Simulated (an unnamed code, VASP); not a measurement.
## One calculation of RbSc3Si, two programs

```
CELL_PARAMETERS angstrom
4.96164 0.00000 0.00000
0.00000 4.96164 0.00000
0.00000 0.00000 4.96164
ATOMIC_POSITIONS crystal
Rb 0.00000 0.00000 0.00000
Si 0.50000 0.50000 0.50000
Sc 0.00000 0.50000 0.50000
Sc 0.50000 0.00000 0.50000
Sc 0.50000 0.50000 0.00000
```

Alike in both runs: task single point; functional r2SCAN; k mesh 7 × 7 × 7; occupations fermi-dirac, width 0.1417 eV; no spin polarisation.

|  | VASP | unnamed code |
| --- | --- | --- |
| version | VASP 6.6.1 | unnamed code |
| potentials or method | VASP PAW PBE potentials, release 64 (Rb_sv, Si, Sc_sv) | PAW plane waves |
| plane-wave cutoff (eV) | 550 | 500 |
| valence electrons in the cell | 46 | 46 |

|  | VASP | unnamed code | unnamed code less VASP |
| --- | --- | --- | --- |
| pressure (GPa) | 12.4 | 12.2 | -0.28 |

VASP's potentials were made for PBE, not for r2SCAN.
